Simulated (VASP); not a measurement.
Set up this calculation in VASP 6.6.1, as the native input.

```yaml
Task: density of states
Functional: PBE
Potentials_or_basis: VASP PAW PBE potentials, release 64 (Au)
Cutoff: 520 eV
k_mesh: 12 × 12 × 1
Occupations: fermi-dirac, width 0.05 eV
Spin: no spin polarisation
Dipole_correction: yes
k_mesh_for_the_DOS: 18 × 18 × 1
Occupations_for_the_DOS: tetrahedron
Further_INCAR_settings: ALGO = Normal; EDIFF = 1e-06; NBANDS = 24
```

Au, a slab with vacuum:

```
CELL_PARAMETERS angstrom
2.94010 0.00000 0.00000
0.00000 2.94010 0.00000
0.00000 0.00000 20.15790
ATOMIC_POSITIONS crystal
Au 0.00000 0.00000 0.39687
Au 0.50000 0.50000 0.50000
Au 0.00000 0.00000 0.60313
```

These files were run (other wordings do the same):

POSCAR

```
Au
1.0
    2.9400990585      0.0000000000      0.0000000000
    0.0000000000      2.9400990585      0.0000000000
    0.0000000000      0.0000000000     20.1579000000
Au
3
Direct
    0.0000000000      0.0000000000      0.3968660435
    0.5000000000      0.5000000000      0.5000000000
    0.0000000000      0.0000000000      0.6031339565
```

INCAR.step1

```
PREC     = Accurate       # precision mode
ENCUT    = 520            # plane-wave cutoff, eV
EDIFF    = 1E-6           # SCF threshold, eV
ISMEAR   = -1             # smearing method
SIGMA    = 0.05           # smearing width, eV
LREAL    = False          # projectors in reciprocal space
LASPH    = True           # aspherical terms in the spheres
NELM     = 80             # most SCF steps
ALGO     = Normal         # electronic algorithm
ISIF     = 2              # what is computed and relaxed
LWAVE    = False          # write WAVECAR
LCHARG   = True           # write CHGCAR
LMAXMIX  = 4              # l up to which the mixer works
LDIPOL   = True         
IDIPOL   = 3            
DIPOL    = 0.5 0.5 0.500
GGA      = PE             # functional
NBANDS   = 24             # bands
```

KPOINTS.step1

```
regular mesh
0
Gamma
  12 12 1
```

INCAR.step2

```
PREC     = Accurate       # precision mode
ENCUT    = 520            # plane-wave cutoff, eV
EDIFF    = 1E-6           # SCF threshold, eV
ISMEAR   = -5             # smearing method
SIGMA    = 0.05           # smearing width, eV
LREAL    = False          # projectors in reciprocal space
LASPH    = True           # aspherical terms in the spheres
NELM     = 80             # most SCF steps
ALGO     = Normal         # electronic algorithm
ISIF     = 2              # what is computed and relaxed
LWAVE    = False          # write WAVECAR
LCHARG   = False          # write CHGCAR
LMAXMIX  = 4              # l up to which the mixer works
LDIPOL   = True         
IDIPOL   = 3            
DIPOL    = 0.5 0.5 0.500
GGA      = PE             # functional
LORBIT   = 10             # projections on sites
NBANDS   = 24             # bands
NEDOS    = 2001           # points of the DOS
ICHARG   = 11             # starting density
```

KPOINTS.step2

```
regular mesh
0
Gamma
  18 18 1
```

Potentials or basis: VASP PAW PBE potentials, release 64 (Au).

Launch:

```sh
$ cat potpaw_PBE.64/Au/POTCAR > POTCAR
$ cp INCAR.step1 INCAR
$ cp KPOINTS.step1 KPOINTS
$ mpirun -np 1 vasp_std > vasp.out
$ cp INCAR.step2 INCAR
$ cp KPOINTS.step2 KPOINTS
$ mpirun -np 1 vasp_std > vasp.out
```

Results of the run:

| Item | Value |
| --- | --- |
| Valence electrons inside the program's atomic spheres | Au 9.54, 9.58 |

Caveat: spin-orbit coupling is left out, which moves the levels of the heavy elements.

It took 3.8 min on 1 thread of Intel(R) Xeon(R) Platinum 8259CL CPU @ 2.50GHz (Skylake/Cascade Lake), with other jobs on the host, peak memory 0.37 GiB.
